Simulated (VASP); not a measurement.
# SiB4 (I-43m) in VASP: notebook

The runs below take SiB4 through relaxation of cell and atoms, single point, with PBE.

Everything below comes from runs of VASP 6.6.1. Logs are shortened: lines on timing, memory, paths and dates and some standing lists are left out, and cuts for length are marked.

## 1. The cell of the first run

The structure is cubic, space group I-43m (No. 217). Conventional cell: a = 4.971 Å, b = 4.971 Å, c = 4.971 Å, α = 90.00°, β = 90.00°, γ = 90.00°. Within 1.5 Å of Si (site symmetry -43m) lie 4 B at 1.09 Å. B (site symmetry 3m) has 1 Si at 1.09 Å within 1.5 Å.

The cell was generated, and may not be a known phase.

## 2. Relaxation of cell and atoms, PBE

The input, INCAR:

```
SYSTEM = SiB4
ALGO = Normal
EDIFF = 1E-7
EDIFFG = -0.04
ENCUT = 500
GGA = PE
GGA_COMPAT = .FALSE.
IBRION = 2
ISIF = 3
ISMEAR = 0
LASPH = .TRUE.
LCHARG = .FALSE.
LREAL = .FALSE.
LWAVE = .FALSE.
NELM = 120
NELMIN = 4
NSW = 90
PREC = Accurate
SIGMA = 0.1
```

The input, KPOINTS:

```
k-points
0
G
  6 6 6
  0 0 0
```

The input, POSCAR:

```
SiB4
1.0
   -2.4856307700      2.4856307700      2.4856307700
    2.4856307700     -2.4856307700      2.4856307700
    2.4856307700      2.4856307700     -2.4856307700
Si B
1 4
Direct
    0.0000000000      0.0000000000      0.0000000000
    0.0000000000      0.0000000000      0.7463128600
    0.7463128600      0.0000000000      0.0000000000
    0.0000000000      0.7463128600      0.0000000000
    0.2536871400      0.2536871400      0.2536871400
```

Potentials or basis: VASP PAW PBE potentials, release 64 (Si, B).

Launch:

```
$ cat potpaw_PBE.64/Si/POTCAR potpaw_PBE.64/B/POTCAR > POTCAR
$ mpirun -np 1 vasp_std > vasp.out
```

OUTCAR:

```text
SYSTEM = SiB4
   EDIFF = 1E-7
   EDIFFG = -0.04
   ENCUT = 500
   GGA = PE
   IBRION = 2
   ISIF = 3
   ISMEAR = 0
   LASPH = .TRUE.
   LREAL = .FALSE.
   NELM = 120
   NELMIN = 4
   NSW = 90
   PREC = Accurate

 ion  position               nearest neighbor table
   1  0.000  0.000  0.000-   2 1.09   3 1.09   4 1.09   5 1.09
   2  0.000  0.000  0.746-   1 1.09   5 1.78   3 1.78   4 1.78
   3  0.746  0.000  0.000-   1 1.09   5 1.78   2 1.78   4 1.78
   4  0.000  0.746  0.000-   1 1.09   5 1.78   2 1.78   3 1.78
   5  0.254  0.254  0.254-   1 1.09   2 1.78   4 1.78   3 1.78

 -----------------------------------------------------------------------------
|                                                                             |
|           W    W    AA    RRRRR   N    N  II  N    N   GGGG   !!!           |
|           W    W   A  A   R    R  NN   N  II  NN   N  G    G  !!!           |
|           W    W  A    A  R    R  N N  N  II  N N  N  G       !!!           |
|           W WW W  AAAAAA  RRRRR   N  N N  II  N  N N  G  GGG   !            |
|           WW  WW  A    A  R   R   N   NN  II  N   NN  G    G                |
|           W    W  A    A  R    R  N    N  II  N    N   GGGG   !!!           |
|                                                                             |
|     The distance between some ions is very small. Please check the          |
|     nearest-neighbor list in the OUTCAR file.                               |
|     I HOPE YOU KNOW WHAT YOU ARE DOING!                                     |
|                                                                             |
 -----------------------------------------------------------------------------

  LATTYP: Found a body centered cubic cell.
 ALAT       =     4.9712615400

  Lattice vectors:

 A1 = (  -2.4856307700,   2.4856307700,   2.4856307700)
 A2 = (   2.4856307700,  -2.4856307700,   2.4856307700)
 A3 = (   2.4856307700,   2.4856307700,  -2.4856307700)

Analysis of symmetry for initial positions (statically):
=====================================================================
 Subroutine PRICEL returns:
 Original cell was already a primitive cell.

 Routine SETGRP: Setting up the symmetry group for a
 body centered cubic supercell.

 Subroutine GETGRP returns: Found 24 space group operations
 (whereof 24 operations were pure point group operations)
 out of a pool of 48 trial point group operations.

The static configuration has the point symmetry T_d .

Analysis of symmetry for dynamics (positions and initial velocities):
=====================================================================
 Subroutine PRICEL returns:
 Original cell was already a primitive cell.

 Routine SETGRP: Setting up the symmetry group for a
 body centered cubic supercell.

 Subroutine GETGRP returns: Found 24 space group operations
 (whereof 24 operations were pure point group operations)
 out of a pool of 48 trial point group operations.

The dynamic configuration has the point symmetry T_d .

 Subroutine INISYM returns: Found 24 space group operations
 (whereof 24 operations are pure point group operations),
 and found     1 'primitive' translations

----------------------------------------------------------------------------------------

                                     Primitive cell

  volume of cell :      61.4285

  direct lattice vectors                    reciprocal lattice vectors
    -2.485630770  2.485630770  2.485630770     0.000000000  0.201156184  0.201156184
     2.485630770 -2.485630770  2.485630770     0.201156184  0.000000000  0.201156184
     2.485630770  2.485630770 -2.485630770     0.201156184  0.201156184  0.000000000

  length of vectors
     4.305238782  4.305238782  4.305238782     0.284477803  0.284477803  0.284477803

  position of ions in fractional coordinates (direct lattice)
     0.000000000  0.000000000  0.000000000
     0.000000000  0.000000000  0.746312860
     0.746312860  0.000000000  0.000000000
     0.000000000  0.746312860  0.000000000
     0.253687140  0.253687140  0.253687140

  ion indices of the primitive-cell ions
   primitive index   ion index
                 1           1
[... 37 lines left out ...]
  0.166667  0.166667  0.000000     24.000000
  0.333333  0.166667  0.000000     48.000000
[... 8 lines left out ...]
  0.500000  0.500000  0.333333     12.000000
  0.500000  0.500000  0.500000      1.000000
   k-points           NKPTS =     16   k-points in BZ     NKDIM =     16   number of bands    NBANDS=     12
   number of dos      NEDOS =    301   number of ions     NIONS =      5
   total plane-waves  NPLWV =  32768
   dimension x,y,z NGX =    32 NGY =   32 NGZ =   32
   dimension x,y,z NGXF=    64 NGYF=   64 NGZF=   64
   ions per type =               1   4
   NGX,Y,Z   is equivalent  to a cutoff of  12.36, 12.36, 12.36 a.u.
   NGXF,Y,Z  is equivalent  to a cutoff of  24.71, 24.71, 24.71 a.u.
 SYSTEM =  SiB4
   PREC   = accura    normal or accurate (medium, high low for compatibility)
   ISTART =      0    job   : 0-new  1-cont  2-samecut
   ICHARG =      2    charge: 1-file 2-atom 10-const
   ISPIN  =      1    spin polarized calculation?
   LNONCOLLINEAR =      F non collinear calculations
   LSORBIT =      F    spin-orbit coupling
   LASPH  =      T    aspherical Exc in radial PAW
   ENCUT  =  500.0 eV  36.75 Ry    6.06 a.u.   7.85  7.85  7.85*2*pi/ulx,y,z
   NELM   =    120;   NELMIN=  4; NELMDL= -5     # of ELM steps
   EDIFF  = 0.1E-06   stopping-criterion for ELM
   LREAL  =      F    real-space projection
   EDIFFG = -.4E-01   stopping-criterion for IOM
   NSW    =     90    number of steps for IOM
   IBRION =      2    ionic relax: 0-MD 1-quasi-New 2-CG
   NFREE  =      1    steps in history (QN), initial steepest desc. (CG)
   ISIF   =      3    stress and relaxation
   ISYM   =      2    0-nonsym 1-usesym 2-fastsym
   POTIM  = 0.5000    time-step for ionic-motion
   TEBEG  =    0.0;   TEEND  =   0.0 temperature during run
   PSTRESS=    0.0 pullay stress
   NELECT =      16.0000    total number of electrons
   NUPDOWN=      -1.0000    fix difference up-down
   EMIN   =  10.00;   EMAX   =-10.00  energy-range for DOS
   EFERMI =   0.00;   METHOD = LEGACY
   ISMEAR =     0;   SIGMA  =   0.10  broadening in eV -4-tet -1-fermi 0-gaus
   EFERMI_NEDOS =   21; number of points for ismear=-14 and -15
   IALGO  =     38    algorithm
   IMIX   =      4    mixing-type and parameters
     AMIX     =   0.40;   BMIX     =  1.00
     AMIX_MAG =   1.60;   BMIX_MAG =  1.00
  volume/ion in A,a.u.               =      12.29        82.91
  Fermi-wavevector in a.u.,A,eV,Ry     =   1.045502  1.975712 14.872181  1.093074
  Thomas-Fermi vector in A             =   2.180300
   LORBIT       =      0    0 simple, 1 ext, 2 COOP (PROOUT), +10 PAW based schemes
   GGA     = PE    functional components
   LHFCALC =     F    Hartree Fock is set to
   AEXX    =    0.0000 exact exchange contribution
   IVDW    =     0    specifies the selected vdW correction
   LEPSILON=     F    determine dielectric tensor
   LRPA    =     F    only Hartree local field effects (RPA)
 conjugate gradient relaxation of ions
 non-spin polarized calculation
 Gauss-broadening in eV      SIGMA  =   0.10
  energy-cutoff  :      500.00
  volume of cell :       61.43
 maximum number of plane-waves:      1568
   NGX = 15   NGY = 15   NGZ = 15

--------------------------------------- Ionic step        1  -------------------------------------------

 number of electron      16.0000001 magnetization

 Free energy of the ion-electron system (eV)
  ---------------------------------------------------
  ext. energy  EPLUGINS =         0.00000000
  ---------------------------------------------------
  free energy    TOTEN  =        64.35901668 eV

  energy without entropy =       64.38641130  energy(sigma->0) =       64.37271399

------------------------ aborting loop because EDIFF is reached ----------------------------------------

  FORCE on cell =-STRESS in cart. coord.  units (eV):
  Direction    XX          YY          ZZ          XY          YZ          ZX
  --------------------------------------------------------------------------------------
  -------------------------------------------------------------------------------------
  Total      110.5962758    110.5962758    110.5962758      0.0000000     -0.0000000      0.0000000
  in kB     2884.5710755   2884.5710755   2884.5710755      0.0000000     -0.0000000      0.0000000
  external PRESSURE =    2884.5710755 kB  Pullay stress =       0.0000000 kB
[... 79 lines left out ...]
 VOLUME and BASIS-vectors are now :
 -----------------------------------------------------------------------------
  energy-cutoff  :      500.00
  volume of cell :     8982.51
      direct lattice vectors                 reciprocal lattice vectors
   -13.095213388 13.095213388 13.095213388     0.000000000  0.038181890  0.038181890
    13.095213388-13.095213388 13.095213388     0.038181890  0.000000000  0.038181890
    13.095213388 13.095213388-13.095213388     0.038181890  0.038181890  0.000000000

 POSITION                                       TOTAL-FORCE (eV/Angst)
 -----------------------------------------------------------------------------------
     -0.00000      0.00000      0.00000        -0.000000      0.000000     -0.000000
      8.06150      8.06150     -8.06150         0.032544      0.032544     -0.032544
      5.03372     21.15671     -5.03372        -0.032544      0.032544      0.032544
     -5.03372      5.03372     21.15671         0.032544     -0.032544      0.032544
      5.03372      5.03372      5.03372        -0.032544     -0.032544     -0.032544
 -----------------------------------------------------------------------------------
    total drift:                               -0.030201     -0.030201     -0.038652
[... 1227 lines left out ...]
 k-point    16 :       0.5000    0.5000    0.5000
  band No.  band energies     occupation
      1      -2.3263      2.00000
      2       1.5061      2.00000
      3       1.5061      2.00000
      4       1.5061      2.00000
      5       2.1437      2.00000
      6       2.1437      2.00000
      7      10.6615      2.00000
      8      10.6615      2.00000
      9      10.6615      2.00000
     10      21.8021      0.00000
     11      21.8021      0.00000
     12      21.8021      0.00000

[... ionic steps 4 to 43 ...]

--------------------------------------- Ionic step       44  -------------------------------------------

 number of electron      16.0000000 magnetization

------------------------ aborting loop because EDIFF is reached ----------------------------------------
[... 73 lines left out ...]
--------------------------------------- Ionic step       46  -------------------------------------------

 number of electron      16.0000000 magnetization

 Free energy of the ion-electron system (eV)
  ---------------------------------------------------
  ext. energy  EPLUGINS =         0.00000000
  ---------------------------------------------------
  free energy    TOTEN  =       -25.20497178 eV

  energy without entropy =      -25.20003204  energy(sigma->0) =      -25.20250191

 E-fermi :   6.5265     XC(G=0): -11.2502

 val. band max:        6.4653803297   @ k =   0.3333   0.1667   0.1667
 cond. band min:       6.6560366945   @ k =   0.1667   0.0000   0.0000
 fundamental gap:      0.1906563648
 Fermi energy:         6.5264858117
[... 270 lines left out ...]
  FREE ENERGIE OF THE ION-ELECTRON SYSTEM (eV)
  ---------------------------------------------------
  free  energy   TOTEN  =       -25.2049717775 eV

  energy  without entropy=      -25.2000320444  energy(sigma->0) =      -25.20250191

 reached required accuracy - stopping structural energy minimisation
```

It took 13 min on 1 thread of Intel Xeon 8481C, shared host; peak memory 0.21 GiB.

Results:

| Quantity | Value |
| --- | --- |
| Free energy | -25.2050 eV |
| Relaxed volume | 9.35 Å³/atom |
| Relaxed cell | a = 3.931 Å, b = 3.931 Å, c = 3.931 Å, α = 109.47°, β = 109.47°, γ = 109.47° |
| Space group after relaxing (to 0.1 Å) | Im-3m (No. 229) |
| Pressure after relaxing | -0.1 GPa |
| Largest force after relaxing | 0.005 eV/Å |
| Band gap on the k mesh | zero (bands 8 and 9 overlap by 2.90 eV) |

Forces on the atoms (eV/Å):
```
Si   0.000  0.000  0.000
B    0.003  0.003 -0.003
B   -0.003  0.003  0.003
B    0.003 -0.003  0.003
B   -0.003 -0.003 -0.003
```

Final structure:
```cif
data_structure
_symmetry_space_group_name_H-M 'P 1'
_symmetry_Int_Tables_number 1
_cell_length_a 3.9308
_cell_length_b 3.9308
_cell_length_c 3.9308
_cell_angle_alpha 109.471
_cell_angle_beta 109.471
_cell_angle_gamma 109.471
_cell_volume 46.76
loop_
_atom_site_label
_atom_site_type_symbol
_atom_site_fract_x
_atom_site_fract_y
_atom_site_fract_z
_atom_site_occupancy
Si1 Si 0.00000 0.00000 0.00000 1
B1 B 0.00000 0.00000 0.49996 1
B2 B 0.49996 0.00000 0.00000 1
B3 B 0.00000 0.49996 0.00000 1
B4 B 0.50004 0.50004 0.50004 1
```

Levels at points of the mesh, in eV from the Fermi level:
| k point | band 6 | band 7 | band 8 | band 9 | band 10 | band 11 |
| --- | --- | --- | --- | --- | --- | --- |
| (0.00, 0.00, 0.00) | -2.19 | -2.19 | -1.76 | -1.76 | -1.76 | 1.21 |
| (0.50, 0.00, 0.00) | -4.73 | -0.35 | 0.68 | 1.47 | 1.53 | 2.97 |
| (0.50, 0.50, 0.50) | -5.97 | -0.44 | -0.44 | -0.44 | 5.31 | 7.88 |

Caveat: the volume moved by over 15 % at a fixed basis, so the end points are rough.

## 3. Single point, PBE

The input, INCAR:

```
PREC = Accurate
ENCUT = 500
EDIFF = 1E-6
ISMEAR = 0
SIGMA = 0.1
LREAL = F
LASPH = T
NELM = 120
ALGO = Normal
ISIF = 2
LWAVE = F
LCHARG = F
GGA = PE
NBANDS = 16
GGA_COMPAT = F
```

The input, KPOINTS:

```
regular mesh
0
Gamma
  6 6 6
```

POSCAR is that of step 2.

Potentials or basis: VASP PAW PBE potentials, release 64 (Si, B).

Launch:

```
$ cat potpaw_PBE.64/Si/POTCAR potpaw_PBE.64/B/POTCAR > POTCAR
$ mpirun -np 1 vasp_std > vasp.out
```

Wall time 8.3 s (1 thread of Intel Xeon 8481C, shared host); peak memory 0.17 GiB.

The run converged. Its results:

```yaml
Free_energy: 64.3590 eV
Pressure: 288.5 GPa
Largest_force: 77.570 eV/Å
Band_gap_on_the_k_mesh: zero (bands 8 and 9 overlap by 0.78 eV)
```

Forces on the atoms (eV/Å):
```
Si    0.000   0.000   0.000
B   -44.785 -44.785  44.785
B    44.785 -44.785 -44.785
B   -44.785  44.785 -44.785
B    44.785  44.785  44.785
```

Levels at points of the mesh, in eV from the Fermi level:
| k point | band 4 | band 5 | band 6 | band 7 | band 8 | band 9 | band 10 | band 11 | band 12 | band 13 |
| --- | --- | --- | --- | --- | --- | --- | --- | --- | --- | --- |
| (0.00, 0.00, 0.00) | -7.51 | -3.19 | -2.85 | -2.85 | 0.19 | 0.19 | 0.19 | 4.27 | 4.27 | 4.27 |
| (0.50, 0.00, 0.00) | -7.52 | -3.53 | -3.03 | -1.34 | -0.62 | 0.24 | 1.66 | 4.03 | 4.62 | 4.80 |
| (0.50, 0.50, 0.50) | -8.11 | -4.22 | -4.22 | 0.43 | 0.43 | 0.43 | 2.30 | 3.76 | 3.76 | 3.76 |

Caveat: atoms lie so close that the PAW spheres overlap strongly, which falsifies energies and pressures; the cell stands under pressure; forces of over 1 eV/Å act on the atoms, so gaps and moduli don't describe the material at rest.

The gap in the log of VASP goes by the Fermi energy; the results here count the filled bands.